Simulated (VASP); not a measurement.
Wanted: the native input for a VASP 6.6.1 run.

```
Task                               : relaxation of cell and atoms
Functional                         : PBEsol-based global hybrid with 25 % exact exchange
Potentials or basis                : VASP PAW PBE potentials, release 64 (In_d, P)
Cutoff                             : 510 eV
k mesh                             : 4 × 4 × 4
Occupations                        : fermi-dirac, width 0.05 eV
Spin                               : no spin polarisation
Dipole correction                  : no
Grid for exact exchange (PRECFOCK) : Normal
Share of exact exchange            : 0.25
Second try                         : not_converged
Further INCAR settings             : ALGO = All; EDIFF = 1e-07; IBRION = 2; EDIFFG = -0.01; NSW = 60; ISIF = 3
```

InP:

```xyz
2
Lattice="0.0000 2.7688 2.7688 2.7688 0.0000 2.7688 2.7688 2.7688 0.0000" Properties=species:S:1:pos:R:3 pbc="T T T"
In    0.0000    0.0000    0.0000
P     2.7688    2.7688    2.7688
```

The input as run:

POSCAR

```
InP
1.0
    0.0000000000      2.7688340000      2.7688340000
    2.7688340000      0.0000000000      2.7688340000
    2.7688340000      2.7688340000      0.0000000000
In P
1 1
Direct
    0.0000000000      0.0000000000      0.0000000000
    0.5000000000      0.5000000000      0.5000000000
```

INCAR.step1

```
SYSTEM = InP
ALGO = All ; EDIFF = 1E-5
EDIFFG = -0.005 ; ENCUT = 510
GGA = PE ; GGA_COMPAT = .FALSE.
IBRION = 2 ; ISEARCH = 1
ISIF = 3 ; ISMEAR = -1
KPAR = 4 ; LASPH = .TRUE.
LCHARG = .FALSE. ; LREAL = .FALSE.
LWAVE = .TRUE. ; NBANDS = 16
NELM = 300 ; NELMIN = 4
NSW = 100 ; PREC = Accurate
SIGMA = 0.05
```

INCAR.step2

```
SYSTEM = InP
AEXX = 0.25 ; ALGO = All
EDIFF = 1E-7 ; EDIFFG = -0.01
ENCUT = 510 ; GGA = PS
GGA_COMPAT = .FALSE. ; IBRION = 2
ISEARCH = 1 ; ISIF = 3
ISMEAR = -1 ; ISTART = 1
KPAR = 4 ; LASPH = .TRUE.
LCHARG = .FALSE. ; LHFCALC = .TRUE.
LREAL = .FALSE. ; LWAVE = .FALSE.
NELM = 300 ; NELMIN = 4
NSW = 60 ; PREC = Accurate
PRECFOCK = Normal ; SIGMA = 0.05
```

KPOINTS

```
k-points
0
G
  4 4 4
  0 0 0
```

Potentials or basis: VASP PAW PBE potentials, release 64 (In_d, P).

Run with:

```sh
$ cat potpaw_PBE.64/In_d/POTCAR potpaw_PBE.64/P/POTCAR > POTCAR
$ cp INCAR.step1 INCAR
$ mpirun -np 4 vasp_std > vasp.out
$ cp INCAR.step2 INCAR
$ mpirun -np 4 vasp_std > vasp.out
```

It gave:

```json
{
 "Relaxed volume": "19.99 Å³/atom",
 "Relaxed cell": "a = 3.838 Å, b = 3.838 Å, c = 3.838 Å, α = 60.00°, β = 60.00°, γ = 60.00°",
 "Space group after relaxing (to 0.1 Å)": "Fm-3m (No. 225)",
 "Energy gained by relaxing": "20.7 meV/atom",
 "Ionic steps": "3",
 "Pressure after relaxing": "0.0 GPa",
 "Band gap on the k mesh": "zero (bands 9 and 10 overlap by 3.04 eV)"
}
```

Caveat: the k points lie up to 0.50 Å⁻¹ apart in the final cell, too coarse for converged energies and pressures of a metal; the PAW data sets were made with another functional, which shifts forces and pressure a little; spin-orbit coupling is left out, which moves the levels of the heavy elements.

Wall time 28 min on 4 MPI ranks on AMD EPYC 9R45 96-Core Processor (Zen 5), on a shared host, peak memory 0.16 GiB a rank.
